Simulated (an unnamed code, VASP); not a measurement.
**KCd2P2 in VASP and in the unnamed code**

```xyz
5
Lattice="5.8423 0.0000 0.0000 -2.9212 5.0596 0.0000 0.0000 0.0000 4.9533" Properties=species:S:1:pos:R:3 pbc="T T T"
K     0.0000    0.0000    0.0000
Cd    0.0000    3.3731    2.4766
Cd    2.9212    1.6865    2.4766
P     0.0000    3.3731    0.0000
P     2.9212    1.6865    0.0000
```

Alike in both runs: task relaxation of cell and atoms; functional PBE; k mesh 6 × 6 × 8; occupations gaussian, width 0.1 eV; no spin polarisation.

```csv
,VASP,unnamed code
version,VASP 6.6.1,unnamed code
potentials or method,"VASP PAW PBE potentials, release 64 (K_sv, Cd, P)","scalar-relativistic, plane waves, PAW"
plane-wave cutoff (eV),500,420
valence electrons in the cell,43,59
```

The unnamed code gave:

| Quantity | Value |
| --- | --- |
| gap on the k mesh at the Fermi level, each at its own relaxed structure (eV) | none |
| relaxed volume (Å³/atom) | 27.90 |
| relaxed length of the cell vector where the two differ most in proportion (Å) | 5.163 |

**Question.** Which values does VASP return?

**Answer.** gap on the k mesh at the Fermi level, each at its own relaxed structure (eV): none; relaxed volume (Å³/atom): 27.89; relaxed length of the cell vector where the two differ most in proportion (Å): 5.184.

A gap of «none» marks a metal or a gap that the smearing closes. VASP's potentials hold 43 valence electrons a cell and the unnamed code's 59, so a difference there can come from the potentials and not from the codes.

Wall times: PBE cell relaxation in the unnamed code, 37 s on one thread of Intel Xeon 6975P-C (Granite Rapids). Each time covers all that its run computed. The hosts were shared, and the unnamed code was a development build.
